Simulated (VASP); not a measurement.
# TiS2 (P-3m1) in VASP: a series of runs

TiS2 is run at these levels: LDA; tasks: single point.

Everything below comes from runs of VASP 6.6.1. Logs are shortened: lines on timing, memory, paths and dates and some standing lists are left out, and cuts for length are marked.

## (1) The cell of the first run

Symmetry: P-3m1, No. 164, trigonal system. Conventional cell: a = 3.342 Å, b = 3.342 Å, c = 5.579 Å, α = 90.00°, β = 90.00°, γ = 120.00°. Within 3.1 Å of Ti (site symmetry -3m) lie 6 S at 2.38 Å. S (site symmetry 3m) has 3 Ti at 2.38 Å within 3.1 Å.

## (2) Single point, LDA (volume scaled by 0.94)

Input file INCAR:

```
PREC = Accurate
ENCUT = 500
EDIFF = 1E-6
ISMEAR = -1
SIGMA = 0.05
LREAL = F
LASPH = T
NELM = 120
ALGO = Normal
ISIF = 2
LWAVE = F
LCHARG = F
NBANDS = 19
GGA_COMPAT = F
```

Input file KPOINTS:

```
regular mesh
0
Gamma
  9 9 5
```

Input file POSCAR:

```
TiS2
1.0
    3.3423478029      0.0000000000      0.0000000000
   -1.6711739015      2.8945581056      0.0000000000
    0.0000000000      0.0000000000      5.5787428891
Ti S
1 2
Direct
    0.0000000000      0.0000000000      0.0000000000
    0.6666666667      0.3333333333      0.7500000000
    0.3333333333      0.6666666667      0.2500000000
```

Potentials or basis: VASP PAW LDA potentials, release 64 (Ti_sv, S).

Command:

```
$ cat potpaw_LDA.64/Ti_sv/POTCAR potpaw_LDA.64/S/POTCAR > POTCAR
$ mpirun -np 1 vasp_std > vasp.out
```

OUTCAR:

```text
PREC = Accurate
   ENCUT = 500
   EDIFF = 1E-6
   ISMEAR = -1
   LREAL = F
   LASPH = T
   NELM = 120
   ISIF = 2

 ion  position               nearest neighbor table
   1  0.000  0.000  0.000-   2 2.38   3 2.38   2 2.38   3 2.38   2 2.38   3 2.38
   2  0.667  0.333  0.750-   1 2.38   1 2.38   1 2.38
   3  0.333  0.667  0.250-   1 2.38   1 2.38   1 2.38

  LATTYP: Found a hexagonal cell.
 ALAT       =     3.3423478029
 C/A-ratio  =     1.6691090270

  Lattice vectors:

 A1 = (   3.3423478029,   0.0000000000,   0.0000000000)
 A2 = (  -1.6711739015,   2.8945581056,   0.0000000000)
 A3 = (   0.0000000000,   0.0000000000,   5.5787428891)

Analysis of symmetry for initial positions (statically):
=====================================================================
 Subroutine PRICEL returns:
 Original cell was already a primitive cell.

 Routine SETGRP: Setting up the symmetry group for a
 hexagonal supercell.

 Subroutine GETGRP returns: Found 12 space group operations
 (whereof 12 operations were pure point group operations)
 out of a pool of 24 trial point group operations.

The static configuration has the point symmetry D_3d.

Analysis of symmetry for dynamics (positions and initial velocities):
=====================================================================
 Subroutine PRICEL returns:
 Original cell was already a primitive cell.

 Routine SETGRP: Setting up the symmetry group for a
 hexagonal supercell.

 Subroutine GETGRP returns: Found 12 space group operations
 (whereof 12 operations were pure point group operations)
 out of a pool of 24 trial point group operations.

The dynamic configuration has the point symmetry D_3d.

 Subroutine INISYM returns: Found 12 space group operations
 (whereof 12 operations are pure point group operations),
 and found     1 'primitive' translations

----------------------------------------------------------------------------------------

                                     Primitive cell

  volume of cell :      53.9722

  direct lattice vectors                    reciprocal lattice vectors
     3.342347803  0.000000000  0.000000000     0.299190886  0.172737938  0.000000000
    -1.671173902  2.894558106  0.000000000     0.000000000  0.345475877  0.000000000
     0.000000000  0.000000000  5.578742889     0.000000000  0.000000000  0.179251853

  length of vectors
     3.342347803  3.342347803  5.578742889     0.345475877  0.345475877  0.179251853

  position of ions in fractional coordinates (direct lattice)
     0.000000000  0.000000000  0.000000000
     0.666666667  0.333333333  0.750000000
     0.333333333  0.666666667  0.250000000

  ion indices of the primitive-cell ions
   primitive index   ion index
                 1           1
                 2           2
                 3           3

----------------------------------------------------------------------------------------

 KPOINTS: regular mesh

Automatic generation of k-mesh.
 Grid dimensions read from file:
 generate k-points for:    9    9    5

 Generating k-lattice:

  Cartesian coordinates                     Fractional coordinates (reciprocal lattice)
     0.033243432  0.019193104  0.000000000     0.111111111  0.000000000  0.000000000
     0.000000000  0.038386209  0.000000000     0.000000000  0.111111111  0.000000000
     0.000000000  0.000000000  0.035850371     0.000000000  0.000000000  0.200000000

  Length of vectors
     0.038386209  0.038386209  0.035850371

  Shift w.r.t. Gamma in fractional coordinates (k-lattice)
     0.000000000  0.000000000  0.000000000

 Subroutine IBZKPT returns following result:
 ===========================================

 Found     50 irreducible k-points:

 Following reciprocal coordinates:
            Coordinates               Weight
  0.000000  0.000000  0.000000      1.000000
  0.111111  0.000000  0.000000      6.000000
  0.222222 -0.000000  0.000000      6.000000
  0.333333  0.000000  0.000000      6.000000
  0.444444 -0.000000  0.000000      6.000000
  0.111111  0.111111  0.000000      6.000000
[... 16 lines left out ...]
  0.222222  0.111111  0.200000     12.000000
 -0.111111  0.333333  0.200000     12.000000
 [... further k-points ...]
   k-points           NKPTS =     50   k-points in BZ     NKDIM =     50   number of bands    NBANDS=     19
   number of dos      NEDOS =    301   number of ions     NIONS =      3
   total plane-waves  NPLWV =  24192
   dimension x,y,z NGX =    24 NGY =   24 NGZ =   42
   dimension x,y,z NGXF=    48 NGYF=   48 NGZF=   84
   ions per type =               1   2
   NGX,Y,Z   is equivalent  to a cutoff of  11.94, 11.94, 12.52 a.u.
   NGXF,Y,Z  is equivalent  to a cutoff of  23.87, 23.87, 25.03 a.u.
 SYSTEM =  unknown system
   PREC   = accura    normal or accurate (medium, high low for compatibility)
   ISTART =      0    job   : 0-new  1-cont  2-samecut
   ICHARG =      2    charge: 1-file 2-atom 10-const
   ISPIN  =      1    spin polarized calculation?
   LNONCOLLINEAR =      F non collinear calculations
   LSORBIT =      F    spin-orbit coupling
   LASPH  =      T    aspherical Exc in radial PAW
   ENCUT  =  500.0 eV  36.75 Ry    6.06 a.u.   6.09  6.09 10.17*2*pi/ulx,y,z
   NELM   =    120;   NELMIN=  2; NELMDL= -5     # of ELM steps
   EDIFF  = 0.1E-05   stopping-criterion for ELM
   LREAL  =      F    real-space projection
   EDIFFG = 0.1E-04   stopping-criterion for IOM
   NSW    =      0    number of steps for IOM
   IBRION =     -1    ionic relax: 0-MD 1-quasi-New 2-CG
   NFREE  =      0    steps in history (QN), initial steepest desc. (CG)
   ISIF   =      2    stress and relaxation
   ISYM   =      2    0-nonsym 1-usesym 2-fastsym
   POTIM  = 0.5000    time-step for ionic-motion
   TEBEG  =    0.0;   TEEND  =   0.0 temperature during run
   PSTRESS=    0.0 pullay stress
   NELECT =      24.0000    total number of electrons
   NUPDOWN=      -1.0000    fix difference up-down
   EMIN   =  10.00;   EMAX   =-10.00  energy-range for DOS
   EFERMI =   0.00;   METHOD = LEGACY
   ISMEAR =    -1;   SIGMA  =   0.05  broadening in eV -4-tet -1-fermi 0-gaus
   EFERMI_NEDOS =   21; number of points for ismear=-14 and -15
   IALGO  =     38    algorithm
   IMIX   =      4    mixing-type and parameters
     AMIX     =   0.40;   BMIX     =  1.00
     AMIX_MAG =   1.60;   BMIX_MAG =  1.00
  volume/ion in A,a.u.               =      17.99       121.41
  Fermi-wavevector in a.u.,A,eV,Ry     =   1.249554  2.361315 21.243948  1.561386
  Thomas-Fermi vector in A             =   2.383590
   LORBIT       =      0    0 simple, 1 ext, 2 COOP (PROOUT), +10 PAW based schemes
   GGA     = CA    functional components
   LHFCALC =     F    Hartree Fock is set to
   AEXX    =    0.0000 exact exchange contribution
   IVDW    =     0    specifies the selected vdW correction
   LEPSILON=     F    determine dielectric tensor
   LRPA    =     F    only Hartree local field effects (RPA)
 non-spin polarized calculation
  energy-cutoff  :      500.00
  volume of cell :       53.97
 maximum number of plane-waves:      1398
   NGX = 13   NGY = 13   NGZ = 21

 number of electron      24.0000006 magnetization

 Free energy of the ion-electron system (eV)
  ---------------------------------------------------
  ext. energy  EPLUGINS =         0.00000000
  ---------------------------------------------------
  free energy    TOTEN  =       -22.01517085 eV

  energy without entropy =      -22.00911001  energy(sigma->0) =      -22.01214043

 E-fermi :   5.9526     XC(G=0): -10.7236

 val. band max:        5.9517895014   @ k =   0.4444  -0.0000   0.4000
 cond. band min:       5.9781636489   @ k =   0.1111   0.0000   0.0000
 fundamental gap:      0.0263741475
 Fermi energy:         5.9525868469

 k-point     1 :       0.0000    0.0000    0.0000
  band No.  band energies     occupation
      1     -50.7940      2.00000
      2     -27.4394      2.00000
      3     -27.3786      2.00000
      4     -27.3786      2.00000
      5      -8.0836      2.00000
      6      -6.1655      2.00000
[... 11 lines left out ...]
     18      12.0055      0.00000
     19      13.1476      0.00000

 k-point     2 :       0.1111    0.0000    0.0000
  band No.  band energies     occupation
      1     -50.7920      2.00000
      2     -27.4352      2.00000
      3     -27.3993      2.00000
      4     -27.3832      2.00000
      5      -7.9229      2.00000
      6      -6.1351      2.00000
[... 11 lines left out ...]
     18      12.8519      0.00000
     19      13.7652      0.00000

 k-point     3 :       0.2222   -0.0000    0.0000
  band No.  band energies     occupation
      1     -50.7868      2.00000
      2     -27.4516      2.00000
      3     -27.4245      2.00000
      4     -27.3949      2.00000
      5      -7.4765      2.00000
      6      -6.0609      2.00000
[... 11 lines left out ...]
     18      13.5585      0.00000
     19      14.6134      0.00000

 k-point     4 :       0.3333    0.0000    0.0000
  band No.  band energies     occupation
      1     -50.7809      2.00000
      2     -27.5101      2.00000
      3     -27.4124      2.00000
      4     -27.4082      2.00000
      5      -6.8635      2.00000
      6      -5.9930      2.00000
[... 11 lines left out ...]
     18      13.2719      0.00000
     19      13.8364      0.00000

 k-point     5 :       0.4444   -0.0000    0.0000
  band No.  band energies     occupation
      1     -50.7770      2.00000
      2     -27.5480      2.00000
      3     -27.4168      2.00000
      4     -27.4045      2.00000
      5      -6.3124      2.00000
      6      -6.0194      2.00000
[... 11 lines left out ...]
     18      12.8571      0.00000
     19      13.4414      0.00000
[... 334 lines left out ...]
      2     -27.5480      2.00000
      3     -27.4168      2.00000
      4     -27.4046      2.00000
      5      -6.3936      2.00000
      6      -5.9119      2.00000
[... 11 lines left out ...]
     18      12.1443      0.00000
     19      13.0215      0.00000

 k-point    22 :       0.1111    0.1111    0.2000
  band No.  band energies     occupation
      1     -50.7884      2.00000
      2     -27.4338      2.00000
      3     -27.4280      2.00000
      4     -27.3932      2.00000
      5      -7.5178      2.00000
      6      -6.2490      2.00000
[... 11 lines left out ...]
     18      13.9393      0.00000
     19      14.7661      0.00000

 k-point    23 :       0.2222    0.1111    0.2000
  band No.  band energies     occupation
      1     -50.7828      2.00000
      2     -27.4848      2.00000
      3     -27.4172      2.00000
      4     -27.4094      2.00000
      5      -6.9828      2.00000
      6      -6.1492      2.00000
[... 11 lines left out ...]
     18      13.8039      0.00000
     19      14.7739      0.00000

 k-point    24 :      -0.1111    0.3333    0.2000
  band No.  band energies     occupation
      1     -50.7828      2.00000
      2     -27.4848      2.00000
      3     -27.4172      2.00000
      4     -27.4094      2.00000
      5      -7.0205      2.00000
      6      -6.0920      2.00000
[... 11 lines left out ...]
     18      13.8195      0.00000
     19      14.0010      0.00000

 [... further k-points ...]
[... 5 lines left out ...]
  --------------------------------------------------------------------------------------
  -------------------------------------------------------------------------------------
  Total       -0.2580145     -0.2580145      0.2788616      0.0000000      0.0000000      0.0000000
  in kB       -7.6592181     -7.6592181      8.2780675      0.0000000      0.0000000      0.0000000
  external PRESSURE =      -2.3467895 kB  Pullay stress =       0.0000000 kB

 VOLUME and BASIS-vectors are now :
 -----------------------------------------------------------------------------
  energy-cutoff  :      500.00
  volume of cell :       53.97
      direct lattice vectors                 reciprocal lattice vectors
     3.342347803  0.000000000  0.000000000     0.299190886  0.172737938  0.000000000
    -1.671173902  2.894558106  0.000000000     0.000000000  0.345475877  0.000000000
     0.000000000  0.000000000  5.578742889     0.000000000  0.000000000  0.179251853

 POSITION                                       TOTAL-FORCE (eV/Angst)
 -----------------------------------------------------------------------------------
      0.00000      0.00000      0.00000        -0.000000      0.000000      0.000000
      1.67117      0.96485      4.18406         0.000000      0.000000     -0.296421
     -0.00000      1.92971      1.39469        -0.000000     -0.000000      0.296421
 -----------------------------------------------------------------------------------
    total drift:                               -0.000000      0.000000      0.000000

  FREE ENERGIE OF THE ION-ELECTRON SYSTEM (eV)
  ---------------------------------------------------
  free  energy   TOTEN  =       -22.0151708490 eV

  energy  without entropy=      -22.0091100066  energy(sigma->0) =      -22.01214043
```

Wall time 33 s (1 thread of Intel Xeon 6975P-C, shared host); peak memory 0.17 GiB.

What came out:

```yaml
Free_energy: -22.0152 eV
Pressure: -0.2 GPa
Largest_force: 0.296 eV/Å
Band_gap_on_the_k_mesh: zero (band 12 reaches 6.13 eV, above the bottom of band 13 at 5.82 eV)
```

Forces in eV/Å, atoms in the order of the input:
```
Ti   0.000  0.000  0.000
S    0.000  0.000 -0.296
S    0.000  0.000  0.296
```

Stress tensor (GPa, compression positive):
```
-0.77  0.00  0.00
 0.00 -0.77  0.00
 0.00  0.00  0.83
```

Levels at points of the mesh, in eV from the Fermi level:
```tsv
k point	band 10	band 11	band 12	band 13	band 14	band 15
(0.00, 0.00, 0.00)	0.05	0.18	0.18	0.47	0.47	0.88
```

Caveat: the cell differs from its parent crystal (volume scaled by 0.94).

## (3) Single point, LDA (volume scaled by 0.96)

Input file INCAR:

```
SYSTEM = TiS2
ALGO = Normal
EDIFF = 1E-6
ENCUT = 500
GGA = CA
GGA_COMPAT = .False.
ISIF = 2
ISMEAR = -1
LASPH = .True.
LCHARG = .False.
LREAL = .False.
LWAVE = .False.
NBANDS = 19
NELM = 120
PREC = Accurate
SIGMA = 0.05
```

Input file KPOINTS:

```
k-points
0
Gamma
  9 9 5
  0 0 0
```

Input file POSCAR:

```
TiS2
1.0
    3.3658862390      0.0000000000      0.0000000000
   -1.6829431195      2.9149429893      0.0000000000
    0.0000000000      0.0000000000      5.6180311053
Ti S
1 2
Direct
    0.0000000000      0.0000000000      0.0000000000
    0.6666666667      0.3333333333      0.7500000000
    0.3333333333      0.6666666667      0.2500000000
```

Potentials or basis: VASP PAW LDA potentials, release 64 (Ti_sv, S).

Command:

```
$ cat potpaw_LDA.64/Ti_sv/POTCAR potpaw_LDA.64/S/POTCAR > POTCAR
$ mpirun -np 1 vasp_std > vasp.out
```

Run time: 49 s. Hardware: 1 thread of Intel Xeon 6975P-C, shared host; peak memory 0.18 GiB.

The run converged. Its results:

```
Free energy            : -22.0058 eV
Pressure               : -2.4 GPa
Largest force          : 0.042 eV/Å
Band gap on the k mesh : zero (band 12 reaches 5.86 eV, above the bottom of band 13 at 5.59 eV)
```

Forces on the atoms (eV/Å):
```
Ti   0.000  0.000  0.000
S    0.000  0.000 -0.042
S    0.000  0.000  0.042
```

Stress tensor (GPa, compression positive):
```
-2.97  0.00  0.00
 0.00 -2.97  0.00
 0.00  0.00 -1.38
```

Levels at points of the mesh, in eV from the Fermi level:
```csv
k point,band 8,band 9,band 10,band 11,band 12,band 13,band 14,band 15,band 16,band 17
"(0.00, 0.00, 0.00)",-2.86,-2.86,0.04,0.16,0.16,0.47,0.47,0.87,3.64,3.64
```

Caveat: the cell differs from its parent crystal (volume scaled by 0.96).

## (4) Single point, LDA (volume scaled by 0.98)

Input file INCAR:

```
SYSTEM = TiS2
ALGO = Normal ; EDIFF = 1E-6
ENCUT = 500 ; GGA_COMPAT = .False.
ISIF = 2 ; ISMEAR = -1
LASPH = .True. ; LCHARG = .False.
LREAL = .False. ; LWAVE = .False.
NBANDS = 19 ; NELM = 120
PREC = Accurate ; SIGMA = 0.05
```

KPOINTS is that of step 3.

Input file POSCAR:

```
TiS2
1.0
    3.3890999812      0.0000000000      0.0000000000
   -1.6945499906      2.9350466796      0.0000000000
    0.0000000000      0.0000000000      5.6567773718
Ti S
1 2
Direct
    0.0000000000      0.0000000000      0.0000000000
    0.6666666667      0.3333333333      0.7500000000
    0.3333333333      0.6666666667      0.2500000000
```

Command:

```
$ cat potpaw_LDA.64/Ti_sv/POTCAR potpaw_LDA.64/S/POTCAR > POTCAR
$ mpirun -np 1 vasp_std > vasp.out
```

Run time: 52 s. Hardware: 1 thread of Intel Xeon 6975P-C, shared host; peak memory 0.18 GiB.

It converged, with:

| Quantity | Value |
| --- | --- |
| Free energy | -21.9813 eV |
| Pressure | -4.4 GPa |
| Largest force | 0.194 eV/Å |
| Band gap on the k mesh | zero (band 12 reaches 5.61 eV, above the bottom of band 13 at 5.37 eV) |

Forces in eV/Å, atoms in the order of the input:
```
Ti   0.000  0.000  0.000
S    0.000  0.000  0.194
S    0.000  0.000 -0.194
```

Stress tensor (GPa, compression positive):
```
-4.96  0.00  0.00
 0.00 -4.96  0.00
 0.00  0.00 -3.37
```

Levels at points of the mesh, in eV from the Fermi level:
```tsv
k point	band 9	band 10	band 11	band 12	band 13	band 14	band 15	band 16
(0.00, 0.00, 0.00)	-2.80	0.03	0.14	0.14	0.46	0.46	0.86	3.55
```

Caveat: the cell differs from its parent crystal (volume scaled by 0.98).

## (5) Single point, LDA

This run uses another cell than the first one, of 19.14 Å³/atom, 1.064 times its volume.

Input file INCAR:

```
PREC = Accurate ; ENCUT = 500
EDIFF = 1E-6 ; ISMEAR = -1
SIGMA = 0.05 ; LREAL = F
LASPH = T ; NELM = 120
ALGO = Normal ; ISIF = 2
LWAVE = F ; LCHARG = F
GGA = CA ; NBANDS = 19
GGA_COMPAT = F
```

Input file KPOINTS:

```
regular mesh
0
Gamma
  9 9 5
```

Input file POSCAR:

```
TiS2
1.0
    3.4120000000      0.0000000000      0.0000000000
   -1.7060000000      2.9548786777      0.0000000000
    0.0000000000      0.0000000000      5.6950000000
Ti S
1 2
Direct
    0.0000000000      0.0000000000      0.0000000000
    0.6666666667      0.3333333333      0.7500000000
    0.3333333333      0.6666666667      0.2500000000
```

Command:

```
$ cat potpaw_LDA.64/Ti_sv/POTCAR potpaw_LDA.64/S/POTCAR > POTCAR
$ mpirun -np 1 vasp_std > vasp.out
```

Run time: 56 s. Hardware: 1 thread of Intel Xeon 6975P-C, shared host; peak memory 0.18 GiB.

Results (log left out):

```yaml
Free_energy: -21.9432 eV
Pressure: -6.2 GPa
Largest_force: 0.413 eV/Å
Band_gap_on_the_k_mesh: zero (band 12 reaches 5.36 eV, above the bottom of band 13 at 5.16 eV)
```

Forces on the atoms (eV/Å):
```
Ti   0.000  0.000  0.000
S    0.000  0.000  0.413
S    0.000  0.000 -0.413
```

Stress tensor (GPa, compression positive):
```
-6.76  0.00  0.00
 0.00 -6.76  0.00
 0.00  0.00 -5.17
```

Levels at points of the mesh, in eV from the Fermi level:
```tsv
k point	band 9	band 10	band 11	band 12	band 13	band 14	band 15	band 16
(0.00, 0.00, 0.00)	-2.74	0.02	0.12	0.12	0.46	0.46	0.85	3.47
```

## (6) Summary

| cell | gap on the mesh (eV) | pressure (GPa) | largest force (eV/Å) |
| --- | --- | --- | --- |
| a = 3.342, b = 3.342, c = 5.579 Å, angles 90.0, 90.0, 120.0°, 3 atoms | none | -0.2 | 0.30 |
| a = 3.366, b = 3.366, c = 5.618 Å, angles 90.0, 90.0, 120.0°, 3 atoms | none | -2.4 | 0.04 |
| a = 3.389, b = 3.389, c = 5.657 Å, angles 90.0, 90.0, 120.0°, 3 atoms | none | -4.4 | 0.19 |
| a = 3.412, b = 3.412, c = 5.695 Å, angles 90.0, 90.0, 120.0°, 3 atoms | none | -6.2 | 0.41 |

Alike in all rows: task single point; level LDA; potentials or basis VASP PAW LDA potentials, release 64 (Ti_sv, S); no spin polarisation; k mesh 9 × 9 × 5; cutoff (eV) 500; smearing fermi-dirac 0.05 eV.

Total energies depend on the potentials used, so only differences within one code and one set of settings carry meaning.
